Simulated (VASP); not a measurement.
# GaN in VASP: single point with PBE+D3(BJ)

Aim: the single point of GaN with PBE+D3(BJ).

Program: VASP 6.6.1. These are calculated values, not measurements. Logs are shortened: lines on timing, memory, paths and dates and some standing lists are left out, and cuts for length are marked.

## 1. The cell of the first run

The cell holds a slab with vacuum, 4 atoms: a = 3.207 Å, b = 3.207 Å, c = 17.500 Å, α = 90.00°, β = 90.00°, γ = 120.00°.

## 2. Single point, PBE+D3(BJ) (layers slid over each other, then relaxed in part)

INCAR reads:

```
PREC     = Accurate       # precision mode
ENCUT    = 520            # plane-wave cutoff, eV
EDIFF    = 1E-6           # SCF threshold, eV
ISMEAR   = 0              # smearing method
SIGMA    = 0.05           # smearing width, eV
LREAL    = F              # projectors in reciprocal space
LASPH    = T              # aspherical terms in the spheres
NELM     = 120            # most SCF steps
ALGO     = Normal         # electronic algorithm
ISIF     = 2              # what is computed and relaxed
LWAVE    = F              # write WAVECAR
LCHARG   = T              # write CHGCAR
LDIPOL   = T            
IDIPOL   = 3            
DIPOL    = 0.5 0.5 0.359
GGA      = PE             # functional
IVDW     = 12             # dispersion correction
LELF     = T              # ELF
LVHAR    = T            
LVACPOTAV= T            
NBANDS   = 26             # bands
GGA_COMPAT= F            
NELMDL   = -8
```

KPOINTS reads:

```
Automatic mesh
0
Gamma
  9 9 1
```

POSCAR reads:

```
GaN
1.0
    3.2065728721      0.0000000000      0.0000000000
   -1.6032864360      2.7769735663      0.0000000000
    0.0000000000      0.0000000000     17.5000000000
Ga N
2 2
Direct
    0.3333333333      0.6666666667      0.2571428571
    0.5000000000      1.0000000000      0.4598235526
    0.6666666666      0.3333333333      0.2563095990
    0.8333333334      0.6666666667      0.4608434214
```

Potentials or basis: VASP PAW PBE potentials, release 64 (Ga_d, N).

Started as:

```console
$ cat potpaw_PBE.64/Ga_d/POTCAR potpaw_PBE.64/N/POTCAR > POTCAR
$ mpirun -np 1 vasp_std > vasp.out
```

OUTCAR:

```text
PREC = Accurate
   ENCUT = 520
   EDIFF = 1E-6
   ISMEAR = 0
   LREAL = F
   LASPH = T
   NELM = 120
   ISIF = 2
   GGA = PE
   IVDW = 12
   NELMDL = -8
 IVDW          = 12

 ion  position               nearest neighbor table
   1  0.333  0.667  0.257-   3 1.85   3 1.85   3 1.85
   2  0.500  0.000  0.460-   4 1.85   4 1.85   4 1.85
   3  0.667  0.333  0.256-   1 1.85   1 1.85   1 1.85
   4  0.833  0.667  0.461-   2 1.85   2 1.85   2 1.85

  LATTYP: Found a hexagonal cell.
 ALAT       =     3.2065728721
 C/A-ratio  =     5.4575400897

  Lattice vectors:

 A1 = (   3.2065728721,   0.0000000000,   0.0000000000)
 A2 = (  -1.6032864360,   2.7769735663,   0.0000000000)
 A3 = (   0.0000000000,   0.0000000000,  17.5000000000)

Analysis of symmetry for initial positions (statically):
=====================================================================
 Subroutine PRICEL returns:
 Original cell was already a primitive cell.

 Routine SETGRP: Setting up the symmetry group for a
 hexagonal supercell.

 Subroutine GETGRP returns: Found  2 space group operations
 (whereof  2 operations were pure point group operations)
 out of a pool of 24 trial point group operations.

The static configuration has the point symmetry C_1h.

Analysis of symmetry for dynamics (positions and initial velocities):
=====================================================================
 Subroutine PRICEL returns:
 Original cell was already a primitive cell.

 Routine SETGRP: Setting up the symmetry group for a
 hexagonal supercell.

 Subroutine GETGRP returns: Found  2 space group operations
 (whereof  2 operations were pure point group operations)
 out of a pool of 24 trial point group operations.

The dynamic configuration has the point symmetry C_1h.

 Subroutine INISYM returns: Found  2 space group operations
 (whereof  2 operations are pure point group operations),
 and found     1 'primitive' translations

----------------------------------------------------------------------------------------

                                     Primitive cell

  volume of cell :     155.8299

  direct lattice vectors                    reciprocal lattice vectors
     3.206572872  0.000000000  0.000000000     0.311859434  0.180052128  0.000000000
    -1.603286436  2.776973566  0.000000000     0.000000000  0.360104256  0.000000000
     0.000000000  0.000000000 17.500000000     0.000000000  0.000000000  0.057142857

  length of vectors
     3.206572872  3.206572872 17.500000000     0.360104256  0.360104256  0.057142857

  position of ions in fractional coordinates (direct lattice)
     0.333333333  0.666666667  0.257142857
     0.500000000  0.000000000  0.459823553
     0.666666667  0.333333333  0.256309599
     0.833333333  0.666666667  0.460843421

  ion indices of the primitive-cell ions
   primitive index   ion index
                 1           1
                 2           2
                 3           3
                 4           4

----------------------------------------------------------------------------------------

 KPOINTS: Automatic mesh

Automatic generation of k-mesh.
 Grid dimensions read from file:
 generate k-points for:    9    9    1

 Generating k-lattice:

  Cartesian coordinates                     Fractional coordinates (reciprocal lattice)
     0.034651048  0.020005792  0.000000000     0.111111111 -0.000000000  0.000000000
     0.000000000  0.040011584  0.000000000     0.000000000  0.111111111  0.000000000
     0.000000000  0.000000000  0.057142857     0.000000000  0.000000000  1.000000000

  Length of vectors
     0.040011584  0.040011584  0.057142857

  Shift w.r.t. Gamma in fractional coordinates (k-lattice)
     0.000000000  0.000000000  0.000000000

 Subroutine IBZKPT returns following result:
 ===========================================

 Found     25 irreducible k-points:

 Following reciprocal coordinates:
            Coordinates               Weight
  0.000000  0.000000  0.000000      1.000000
  0.111111  0.000000  0.000000      4.000000
  0.000000  0.111111  0.000000      2.000000
  0.222222  0.000000  0.000000      4.000000
  0.000000  0.222222  0.000000      2.000000
  0.333333  0.000000  0.000000      4.000000
[... 16 lines left out ...]
 -0.222222 -0.444444  0.000000      4.000000
  0.444444  0.333333  0.000000      4.000000
   k-points           NKPTS =     25   k-points in BZ     NKDIM =     25   number of bands    NBANDS=     26
   number of dos      NEDOS =    301   number of ions     NIONS =      4
   total plane-waves  NPLWV =  80640
   dimension x,y,z NGX =    24 NGY =   24 NGZ =  140
   dimension x,y,z NGXF=    48 NGYF=   48 NGZF=  280
   ions per type =               2   2
   NGX,Y,Z   is equivalent  to a cutoff of  12.44, 12.44, 13.30 a.u.
   NGXF,Y,Z  is equivalent  to a cutoff of  24.89, 24.89, 26.60 a.u.
 SYSTEM =  unknown system
   PREC   = accura    normal or accurate (medium, high low for compatibility)
   ISTART =      0    job   : 0-new  1-cont  2-samecut
   ICHARG =      2    charge: 1-file 2-atom 10-const
   ISPIN  =      1    spin polarized calculation?
   LNONCOLLINEAR =      F non collinear calculations
   LSORBIT =      F    spin-orbit coupling
   LASPH  =      T    aspherical Exc in radial PAW
   ENCUT  =  520.0 eV  38.22 Ry    6.18 a.u.   5.96  5.96 32.54*2*pi/ulx,y,z
   NELM   =    120;   NELMIN=  2; NELMDL= -8     # of ELM steps
   EDIFF  = 0.1E-05   stopping-criterion for ELM
   LREAL  =      F    real-space projection
   EDIFFG = 0.1E-04   stopping-criterion for IOM
   NSW    =      0    number of steps for IOM
   IBRION =     -1    ionic relax: 0-MD 1-quasi-New 2-CG
   NFREE  =      0    steps in history (QN), initial steepest desc. (CG)
   ISIF   =      2    stress and relaxation
   ISYM   =      2    0-nonsym 1-usesym 2-fastsym
   POTIM  = 0.5000    time-step for ionic-motion
   TEBEG  =    0.0;   TEEND  =   0.0 temperature during run
   PSTRESS=    0.0 pullay stress
   NELECT =      36.0000    total number of electrons
   NUPDOWN=      -1.0000    fix difference up-down
   EMIN   =  10.00;   EMAX   =-10.00  energy-range for DOS
   EFERMI =   0.00;   METHOD = LEGACY
   ISMEAR =     0;   SIGMA  =   0.05  broadening in eV -4-tet -1-fermi 0-gaus
   EFERMI_NEDOS =   21; number of points for ismear=-14 and -15
   IALGO  =     38    algorithm
   IMIX   =      4    mixing-type and parameters
     AMIX     =   0.40;   BMIX     =  1.00
     AMIX_MAG =   1.60;   BMIX_MAG =  1.00
  volume/ion in A,a.u.               =      38.96       262.90
  Fermi-wavevector in a.u.,A,eV,Ry     =   1.004520  1.898268 13.729107  1.009061
  Thomas-Fermi vector in A             =   2.137141
   LORBIT       =      0    0 simple, 1 ext, 2 COOP (PROOUT), +10 PAW based schemes
   GGA     = PE    functional components
   LHFCALC =     F    Hartree Fock is set to
   AEXX    =    0.0000 exact exchange contribution
   IVDW    =    12    specifies the selected vdW correction
   LEPSILON=     F    determine dielectric tensor
   LRPA    =     F    only Hartree local field effects (RPA)
 non-spin polarized calculation
 Gauss-broadening in eV      SIGMA  =   0.05
  energy-cutoff  :      520.00
  volume of cell :      155.83
 maximum number of plane-waves:      4254
   NGX = 11   NGY = 11   NGZ = 65

 dipolmoment           0.000000      0.000000     -0.000010 electrons x Angstroem

 number of electron      35.9999989 magnetization

 dipolmoment           0.000000      0.000000      0.004819 electrons x Angstroem

 Free energy of the ion-electron system (eV)
  ---------------------------------------------------
  ext. energy  EPLUGINS =         0.00000000
  ---------------------------------------------------
  free energy    TOTEN  =       -22.89269789 eV

  energy without entropy =      -22.89269789  energy(sigma->0) =      -22.89269789

 E-fermi :  -1.8929     XC(G=0):  -4.4649

 val. band max:       -2.1742305212   @ k =   0.3333   0.3333   0.0000
 cond. band min:      -0.4918595408   @ k =   0.0000   0.0000   0.0000
 fundamental gap:      1.6823709804
 Fermi energy:        -1.8929114797

 k-point     1 :       0.0000    0.0000    0.0000
  band No.  band energies     occupation
      1     -17.6692      2.00000
      2     -17.5703      2.00000
      3     -15.7360      2.00000
      4     -15.7358      2.00000
      5     -15.6510      2.00000
      6     -15.6506      2.00000
[... 18 lines left out ...]
     25       5.2183      0.00000
     26       7.3760      0.00000

 k-point     2 :       0.1111    0.0000    0.0000
  band No.  band energies     occupation
      1     -17.5759      2.00000
      2     -17.4788      2.00000
      3     -15.7419      2.00000
      4     -15.7014      2.00000
      5     -15.6566      2.00000
      6     -15.6162      2.00000
[... 18 lines left out ...]
     25       5.3365      0.00000
     26       7.5720      0.00000

 k-point     3 :       0.0000    0.1111    0.0000
  band No.  band energies     occupation
      1     -17.5758      2.00000
      2     -17.4789      2.00000
      3     -15.7418      2.00000
      4     -15.7015      2.00000
      5     -15.6563      2.00000
      6     -15.6165      2.00000
[... 18 lines left out ...]
     25       5.3328      0.00000
     26       7.4831      0.00000

 k-point     4 :       0.2222    0.0000    0.0000
  band No.  band energies     occupation
      1     -17.3537      2.00000
      2     -17.2605      2.00000
      3     -15.7390      2.00000
      4     -15.6532      2.00000
      5     -15.6120      2.00000
      6     -15.5445      2.00000
[... 18 lines left out ...]
     25       5.5312      0.00000
     26       6.6937      0.00000

 k-point     5 :       0.0000    0.2222    0.0000
  band No.  band energies     occupation
      1     -17.3531      2.00000
      2     -17.2608      2.00000
      3     -15.7389      2.00000
      4     -15.6529      2.00000
      5     -15.6121      2.00000
      6     -15.5451      2.00000
[... 18 lines left out ...]
     25       5.5601      0.00000
     26       6.6093      0.00000

 k-point     6 :       0.3333    0.0000    0.0000
  band No.  band energies     occupation
      1     -17.1414      2.00000
      2     -17.0516      2.00000
      3     -15.7042      2.00000
      4     -15.6177      2.00000
      5     -15.5848      2.00000
      6     -15.5097      2.00000
[... 427 lines left out ...]
 k-point    21 :      -0.4444    0.2222    0.0000
  band No.  band energies     occupation
      1     -17.0493      2.00000
      2     -16.9601      2.00000
      3     -15.7273      2.00000
      4     -15.6405      2.00000
      5     -15.5892      2.00000
      6     -15.5231      2.00000
[... 18 lines left out ...]
     25       6.2133      0.00000
     26       6.8568      0.00000

 k-point    22 :       0.3333    0.2222    0.0000
  band No.  band energies     occupation
      1     -16.9645      2.00000
      2     -16.8767      2.00000
      3     -15.7098      2.00000
      4     -15.6231      2.00000
      5     -15.5999      2.00000
      6     -15.5345      2.00000
[... 18 lines left out ...]
     25       6.9281      0.00000
     26       7.6535      0.00000

 k-point    23 :      -0.2222   -0.4444    0.0000
  band No.  band energies     occupation
      1     -16.9641      2.00000
      2     -16.8768      2.00000
      3     -15.7098      2.00000
      4     -15.6233      2.00000
      5     -15.6000      2.00000
      6     -15.5343      2.00000
[... 18 lines left out ...]
     25       7.0045      0.00000
     26       7.6033      0.00000

 k-point    24 :       0.4444    0.3333    0.0000
  band No.  band energies     occupation
      1     -16.9648      2.00000
      2     -16.8766      2.00000
      3     -15.7098      2.00000
      4     -15.6230      2.00000
      5     -15.5998      2.00000
      6     -15.5346      2.00000
[... 18 lines left out ...]
     25       6.8786      0.00000
     26       7.6308      0.00000

 [... further k-points ...]

------------------------ aborting loop because EDIFF is reached ----------------------------------------

 Edisp (eV)   -0.52043

 E8    (eV) :    -0.2180

  FORCE on cell =-STRESS in cart. coord.  units (eV):
  Direction    XX          YY          ZZ          XY          YZ          ZX
  --------------------------------------------------------------------------------------
  -------------------------------------------------------------------------------------
  Total      -0.30307    -0.11569    -0.03309    -0.00000     0.36593     0.00000
  in kB      -3.11608    -1.18943    -0.34020    -0.00000     3.76237     0.00000
  external pressure =       -1.55 kB  Pullay stress =        0.00 kB

 VOLUME and BASIS-vectors are now :
 -----------------------------------------------------------------------------
  energy-cutoff  :      520.00
  volume of cell :      155.83
      direct lattice vectors                 reciprocal lattice vectors
     3.206572872  0.000000000  0.000000000     0.311859434  0.180052128  0.000000000
    -1.603286436  2.776973566  0.000000000     0.000000000  0.360104256  0.000000000
     0.000000000  0.000000000 17.500000000     0.000000000  0.000000000  0.057142857

 POSITION                                       TOTAL-FORCE (eV/Angst)
 -----------------------------------------------------------------------------------
     -0.00000      1.85132      4.50000        -0.000000     -0.000998     -0.000165
      1.60329      0.00000      8.04691         0.000000      0.040023      0.001121
      1.60329      0.92566      4.48542        -0.000000     -0.101413     -0.000518
      1.60329      1.85132      8.06476         0.000000      0.062389     -0.000438
 -----------------------------------------------------------------------------------
    total drift:                                0.000012     -0.000010      0.001103

  FREE ENERGIE OF THE ION-ELECTRON SYSTEM (eV)
  ---------------------------------------------------
  free  energy   TOTEN  =       -23.4131306625 eV

  energy  without entropy=      -23.4131306625  energy(sigma->0) =      -23.41313066

 vacuum level on the upper side and lower side of the slab         3.075         2.977
```

Run time: 4.5 min. Hardware: 1 thread of Intel Xeon 8259CL, shared host; peak memory 0.31 GiB.

What came out:

```yaml
Free_energy: -23.4131 eV
Largest_force: 0.101 eV/Å
Band_gap_on_the_k_mesh: 1.68 eV (least direct gap 2.10 eV)
Dispersion_energy_per_atom: -0.130 eV
```

Forces on the atoms (eV/Å):
```
Ga   0.000 -0.001  0.000
Ga   0.000  0.040  0.001
N    0.000 -0.101 -0.001
N    0.000  0.062  0.000
```

Caveat: the cell differs from its parent crystal (layers slid over each other, then relaxed in part).
